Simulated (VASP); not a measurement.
# Si4HCl8O3 (a cell with a defect) in VASP: single point with RPBE

Aim: the single point of Si4HCl8O3 (a cell with a defect) with RPBE.

Program: VASP 6.6.1. These are calculated values, not measurements. Logs are shortened: lines on timing, memory, paths and dates and some standing lists are left out, and cuts for length are marked.

## (1) The cell of the first run

The cell holds a defect, 16 atoms: a = 5.902 Å, b = 8.145 Å, c = 8.352 Å, α = 76.91°, β = 79.10°, γ = 72.68°.

## (2) Single point, RPBE

File INCAR:

```
PREC = Accurate
ENCUT = 520
EDIFF = 1E-6
ISMEAR = -1
SIGMA = 0.1
LREAL = F
LASPH = T
NELM = 120
ALGO = Normal
ISIF = 2
LWAVE = F
LCHARG = F
GGA = RP
NELECT = 90.0
NBANDS = 60
GGA_COMPAT = F
```

File KPOINTS:

```
Automatic mesh
0
Gamma
  3 3 3
  0.5 0.5 0.5
```

File POSCAR:

```
Si4HCl8O3
1.0
    5.9009210000      0.0187980000      0.1248050000
    2.3994880000      7.7837640000      0.0553180000
    1.4035690000      1.4889280000      8.0975170000
Cl Si O H
8 4 3 1
Direct
    0.4265590000      0.7090450000      0.1033120000
    0.5765880000      0.2761820000      0.8926520000
    0.8706270000      0.8729320000      0.2087090000
    0.1377840000      0.1119310000      0.7803560000
    0.2847420000      0.1274440000      0.3161960000
    0.7088490000      0.8682560000      0.6846280000
    0.7491750000      0.3294790000      0.4110730000
    0.2541020000      0.6664120000      0.5782020000
    0.1095420000      0.6847800000      0.1220780000
    0.8719950000      0.3173220000      0.8952430000
    0.0182910000      0.3168010000      0.2434240000
    0.9898660000      0.6727410000      0.7616320000
    0.1089150000      0.4887030000      0.2117400000
    0.8863370000      0.4973630000      0.7821120000
    0.0576040000      0.6976840000      0.9241840000
    0.9482080000      0.3062300000      0.0630480000
```

Potentials or basis: VASP PAW PBE potentials, release 64 (Cl, Si, O, H).

The run is started by

```bash
$ cat potpaw_PBE.64/Cl/POTCAR potpaw_PBE.64/Si/POTCAR potpaw_PBE.64/O/POTCAR potpaw_PBE.64/H/POTCAR > POTCAR
$ mpirun -np 1 vasp_std > vasp.out
```

OUTCAR:

```text
PREC = Accurate
   ENCUT = 520
   EDIFF = 1E-6
   ISMEAR = -1
   LREAL = F
   LASPH = T
   NELM = 120
   ISIF = 2
   GGA = RP
   NELECT = 90.0

 ion  position               nearest neighbor table
   1  0.427  0.709  0.103-   9 1.91
   2  0.577  0.276  0.893-  10 1.88
   3  0.871  0.873  0.209-   9 1.92
   4  0.138  0.112  0.780-  10 2.19
   5  0.285  0.127  0.316-  11 1.93
   6  0.709  0.868  0.685-  12 2.02
   7  0.749  0.329  0.411-  11 1.90
   8  0.254  0.666  0.578-  12 1.97
   9  0.110  0.685  0.122-  13 1.60  15 1.71   1 1.91   3 1.92  11 3.11
  10  0.872  0.317  0.895-  16 1.53  14 1.57   2 1.88   4 2.19  12 3.09
  11  0.018  0.317  0.243-  13 1.59  16 1.66   7 1.90   5 1.93   9 3.11
  12  0.990  0.673  0.762-  15 1.56  14 1.68   8 1.97   6 2.02  10 3.09
  13  0.109  0.489  0.212-  11 1.59   9 1.60
  14  0.886  0.497  0.782-  10 1.57  12 1.68
  15  0.058  0.698  0.924-  12 1.56   9 1.71
  16  0.948  0.306  0.063-  10 1.53  11 1.66

  LATTYP: Found a triclinic cell.
 ALAT       =    11.3933843798
 B/A-ratio  =     0.5180436654
 C/A-ratio  =     1.6553784279
 COS(alpha) =     0.0279285345
 COS(beta)  =     0.6370757653
 COS(gamma) =     0.7308776480

  Lattice vectors:

 A1 = (  -8.3004090000,  -7.8025620000,  -0.1801230000)
 A2 = (  -5.9009210000,  -0.0187980000,  -0.1248050000)
 A3 = (  -0.3016240000, -17.0376580000,  -8.0833480000)

Analysis of symmetry for initial positions (statically):
=====================================================================
 Subroutine PRICEL returns:
 Original cell was already a primitive cell.

 Routine SETGRP: Setting up the symmetry group for a
 triclinic supercell.

 Subroutine GETGRP returns: Found  1 space group operations
 (whereof  1 operations were pure point group operations)
 out of a pool of  2 trial point group operations.

The static configuration has the point symmetry C_1 .

Analysis of symmetry for dynamics (positions and initial velocities):
=====================================================================
 Subroutine PRICEL returns:
 Original cell was already a primitive cell.

 Routine SETGRP: Setting up the symmetry group for a
 triclinic supercell.

 Subroutine GETGRP returns: Found  1 space group operations
 (whereof  1 operations were pure point group operations)
 out of a pool of  2 trial point group operations.

The dynamic configuration has the point symmetry C_1 .

 Subroutine INISYM returns: Found  1 space group operations
 (whereof  1 operations are pure point group operations),
 and found     1 'primitive' translations

----------------------------------------------------------------------------------------

                                     Primitive cell

  volume of cell :     370.1627

  direct lattice vectors                    reciprocal lattice vectors
     5.900921000  0.018798000  0.124805000     0.170051712 -0.052280398 -0.019862578
     2.399488000  7.783764000  0.055318000     0.000090794  0.128612739 -0.023664358
     1.403569000  1.488928000  8.097517000    -0.002621585 -0.000072830  0.123962446

  length of vectors
     5.902270606  8.145402676  8.352047299     0.179012141  0.130771735  0.123990185

  position of ions in fractional coordinates (direct lattice)
     0.426559000  0.709045000  0.103312000
     0.576588000  0.276182000  0.892652000
     0.870627000  0.872932000  0.208709000
     0.137784000  0.111931000  0.780356000
     0.284742000  0.127444000  0.316196000
     0.708849000  0.868256000  0.684628000
[... 8 lines left out ...]
     0.057604000  0.697684000  0.924184000
     0.948208000  0.306230000  0.063048000

  ion indices of the primitive-cell ions
   primitive index   ion index
                 1           1
                 2           2
                 3           3
                 4           4
                 5           5
                 6           6
[... 8 lines left out ...]
                15          15
                16          16

----------------------------------------------------------------------------------------

 KPOINTS: Automatic mesh

Automatic generation of k-mesh.
 Grid dimensions read from file:
 generate k-points for:    3    3    3

 Generating k-lattice:

  Cartesian coordinates                     Fractional coordinates (reciprocal lattice)
     0.056683904 -0.017426799 -0.006620859     0.333333333  0.000000000  0.000000000
     0.000030265  0.042870913 -0.007888119     0.000000000  0.333333333  0.000000000
    -0.000873862 -0.000024277  0.041320815     0.000000000  0.000000000  0.333333333

  Length of vectors
     0.059670714  0.043590578  0.041330062

  Shift w.r.t. Gamma in fractional coordinates (k-lattice)
     0.500000000  0.500000000  0.500000000

 Subroutine IBZKPT returns following result:
 ===========================================

 Found     14 irreducible k-points:

 Following reciprocal coordinates:
            Coordinates               Weight
  0.166667  0.166667  0.166667      2.000000
  0.500000  0.166667  0.166667      2.000000
 -0.166667  0.166667  0.166667      2.000000
  0.166667  0.500000  0.166667      2.000000
  0.500000  0.500000  0.166667      2.000000
 -0.166667  0.500000  0.166667      2.000000
  0.166667 -0.166667  0.166667      2.000000
  0.500000 -0.166667  0.166667      2.000000
 -0.166667 -0.166667  0.166667      2.000000
  0.166667  0.166667  0.500000      2.000000
  0.500000  0.166667  0.500000      2.000000
 -0.166667  0.166667  0.500000      2.000000
  0.166667  0.500000  0.500000      2.000000
  0.500000  0.500000  0.500000      1.000000
   k-points           NKPTS =     14   k-points in BZ     NKDIM =     14   number of bands    NBANDS=     60
   number of dos      NEDOS =    301   number of ions     NIONS =     16
   total plane-waves  NPLWV = 196608
   dimension x,y,z NGX =    48 NGY =   64 NGZ =   64
   dimension x,y,z NGXF=    96 NGYF=  128 NGZF=  128
   ions per type =               8   4   3   1
   NGX,Y,Z   is equivalent  to a cutoff of  13.52, 13.06, 12.74 a.u.
   NGXF,Y,Z  is equivalent  to a cutoff of  27.04, 26.12, 25.48 a.u.
 SYSTEM =  unknown system
   PREC   = accura    normal or accurate (medium, high low for compatibility)
   ISTART =      0    job   : 0-new  1-cont  2-samecut
   ICHARG =      2    charge: 1-file 2-atom 10-const
   ISPIN  =      1    spin polarized calculation?
   LNONCOLLINEAR =      F non collinear calculations
   LSORBIT =      F    spin-orbit coupling
   LASPH  =      T    aspherical Exc in radial PAW
   ENCUT  =  520.0 eV  38.22 Ry    6.18 a.u.  10.97 15.15 15.53*2*pi/ulx,y,z
   NELM   =    120;   NELMIN=  2; NELMDL= -5     # of ELM steps
   EDIFF  = 0.1E-05   stopping-criterion for ELM
   LREAL  =      F    real-space projection
   EDIFFG = 0.1E-04   stopping-criterion for IOM
   NSW    =      0    number of steps for IOM
   IBRION =     -1    ionic relax: 0-MD 1-quasi-New 2-CG
   NFREE  =      0    steps in history (QN), initial steepest desc. (CG)
   ISIF   =      2    stress and relaxation
   ISYM   =      2    0-nonsym 1-usesym 2-fastsym
   POTIM  = 0.5000    time-step for ionic-motion
   TEBEG  =    0.0;   TEEND  =   0.0 temperature during run
   PSTRESS=    0.0 pullay stress
   NELECT =      90.0000    total number of electrons
   NUPDOWN=      -1.0000    fix difference up-down
   EMIN   =  10.00;   EMAX   =-10.00  energy-range for DOS
   EFERMI =   0.00;   METHOD = LEGACY
   ISMEAR =    -1;   SIGMA  =   0.10  broadening in eV -4-tet -1-fermi 0-gaus
   EFERMI_NEDOS =   21; number of points for ismear=-14 and -15
   IALGO  =     38    algorithm
   IMIX   =      4    mixing-type and parameters
     AMIX     =   0.40;   BMIX     =  1.00
     AMIX_MAG =   1.60;   BMIX_MAG =  1.00
  volume/ion in A,a.u.               =      23.14       156.12
  Fermi-wavevector in a.u.,A,eV,Ry     =   1.021782  1.930887 14.204998  1.044038
  Thomas-Fermi vector in A             =   2.155425
   LORBIT       =      0    0 simple, 1 ext, 2 COOP (PROOUT), +10 PAW based schemes
   GGA     = RP    functional components
   LHFCALC =     F    Hartree Fock is set to
   AEXX    =    0.0000 exact exchange contribution
   IVDW    =     0    specifies the selected vdW correction
   LEPSILON=     F    determine dielectric tensor
   LRPA    =     F    only Hartree local field effects (RPA)
 non-spin polarized calculation
  energy-cutoff  :      520.00
  volume of cell :      370.16
 maximum number of plane-waves:      9983
 NGX is ok and might be reduce to    48
   NGX = 21   NGY = 31   NGZ = 31

 number of electron      89.9999996 magnetization

 Free energy of the ion-electron system (eV)
  ---------------------------------------------------
  ext. energy  EPLUGINS =         0.00000000
  ---------------------------------------------------
  free energy    TOTEN  =       -74.75782698 eV

  energy without entropy =      -74.75780395  energy(sigma->0) =      -74.75781547

 E-fermi :   0.9748     XC(G=0):  -7.3113

 val. band max:       -0.2491914754   @ k =   0.1667   0.5000   0.5000
 cond. band min:       2.1443450543   @ k =   0.1667   0.1667   0.5000
 fundamental gap:      2.3935365297
 Fermi energy:         0.9747753645

 k-point     1 :       0.1667    0.1667    0.1667
  band No.  band energies     occupation
      1     -19.8700      2.00000
      2     -19.4089      2.00000
      3     -18.4442      2.00000
      4     -15.7237      2.00000
      5     -15.6320      2.00000
      6     -15.1183      2.00000
[... 49 lines left out ...]
     56       8.0204      0.00000
     57       8.1459      0.00000

 k-point     2 :       0.5000    0.1667    0.1667
  band No.  band energies     occupation
      1     -19.8674      2.00000
      2     -19.4071      2.00000
      3     -18.4443      2.00000
      4     -15.7020      2.00000
      5     -15.6343      2.00000
      6     -15.0769      2.00000
[... 49 lines left out ...]
     56       7.9819      0.00000
     57       8.1697      0.00000

 k-point     3 :      -0.1667    0.1667    0.1667
  band No.  band energies     occupation
      1     -19.8698      2.00000
      2     -19.4089      2.00000
      3     -18.4442      2.00000
      4     -15.7219      2.00000
      5     -15.6376      2.00000
      6     -15.1215      2.00000
[... 593 lines left out ...]
  band No.  band energies     occupation
      1     -19.8691      2.00000
      2     -19.4090      2.00000
      3     -18.4450      2.00000
      4     -15.7241      2.00000
      5     -15.6423      2.00000
      6     -15.1201      2.00000
[... 49 lines left out ...]
     56       7.9066      0.00000
     57       8.1628      0.00000

 k-point    14 :       0.5000    0.5000    0.5000
  band No.  band energies     occupation
      1     -19.8669      2.00000
      2     -19.4072      2.00000
      3     -18.4450      2.00000
      4     -15.7064      2.00000
      5     -15.6326      2.00000
      6     -15.0784      2.00000
[... 49 lines left out ...]
     56       8.0296      0.00000
     57       8.2225      0.00000
 [bands above 57 left out]

------------------------ aborting loop because EDIFF is reached ----------------------------------------

  FORCE on cell =-STRESS in cart. coord.  units (eV):
  Direction    XX          YY          ZZ          XY          YZ          ZX
  --------------------------------------------------------------------------------------
  -------------------------------------------------------------------------------------
  Total       17.4896212      6.2917392      2.6769219     -0.6164023     -2.9595296     -4.7008259
  in kB       75.7004323     27.2325724     11.5865371     -2.6679778    -12.8097498    -20.3466127
  external PRESSURE =      38.1731806 kB  Pullay stress =       0.0000000 kB

 VOLUME and BASIS-vectors are now :
 -----------------------------------------------------------------------------
  energy-cutoff  :      520.00
  volume of cell :      370.16
      direct lattice vectors                 reciprocal lattice vectors
     5.900921000  0.018798000  0.124805000     0.170051712 -0.052280398 -0.019862578
     2.399488000  7.783764000  0.055318000     0.000090794  0.128612739 -0.023664358
     1.403569000  1.488928000  8.097517000    -0.002621585 -0.000072830  0.123962446

 POSITION                                       TOTAL-FORCE (eV/Angst)
 -----------------------------------------------------------------------------------
      4.36344      5.68088      0.92903         2.811413      0.313367      0.055459
      5.31799      3.48967      7.31550        -3.468311     -0.610509      0.642074
      7.52503      7.12182      1.84697        -1.133788      1.798475      1.210733
      2.17691      2.03573      6.34233        -0.463635      1.669884      1.285082
      2.42984      1.46814      2.60299         0.917857     -1.950994      0.025980
      7.22715      7.79099      5.68028        -0.279398      0.483349     -0.166638
[... 8 lines left out ...]
      3.31116      6.80773      7.52938         1.081387      0.246945      3.091010
      6.41859      2.49532      0.64581         0.323352     -0.025578      1.023652
 -----------------------------------------------------------------------------------
    total drift:                               -0.000642     -0.000631     -0.000669

  FREE ENERGIE OF THE ION-ELECTRON SYSTEM (eV)
  ---------------------------------------------------
  free  energy   TOTEN  =       -74.7578269849 eV

  energy  without entropy=      -74.7578039492  energy(sigma->0) =      -74.75781547
```

Run time: 16 min. Hardware: 1 thread of Intel Xeon 8259CL, shared host; peak memory 0.61 GiB.

Results:

```yaml
Free_energy: -74.7578 eV
Largest_force: 4.818 eV/Å
```

Forces on the atoms (eV/Å):
```
Cl   2.811  0.313  0.055
Cl  -3.468 -0.611  0.642
Cl  -1.134  1.798  1.211
Cl  -0.464  1.670  1.285
Cl   0.918 -1.951  0.026
Cl  -0.279  0.483 -0.167
Cl  -2.411  0.293  1.255
Cl   1.076 -0.469 -0.940
Si  -1.411 -1.083 -3.502
Si   2.862 -2.547 -2.922
Si   1.279  0.814  0.025
Si  -1.808  0.165 -1.265
O   -0.414 -0.262 -0.025
O    1.039  1.165  0.207
O    1.081  0.247  3.091
H    0.323 -0.026  1.024
```

Levels at points of the mesh, in eV from the Fermi level:
```
           k point  band 42  band 43  band 44  band 45  band 46  band 47  band 48  band 49
(0.50, 0.50, 0.50)    -1.93    -1.83    -1.39    -1.27     1.19     4.01     4.22     5.36
```

Caveat: the cell carries a net charge on a neutralising background, which shifts energy and pressure; the cell is charged against a uniform background, so pressure and absolute levels hang on convention; the PAW data sets were made with another functional, which shifts forces and pressure a little.
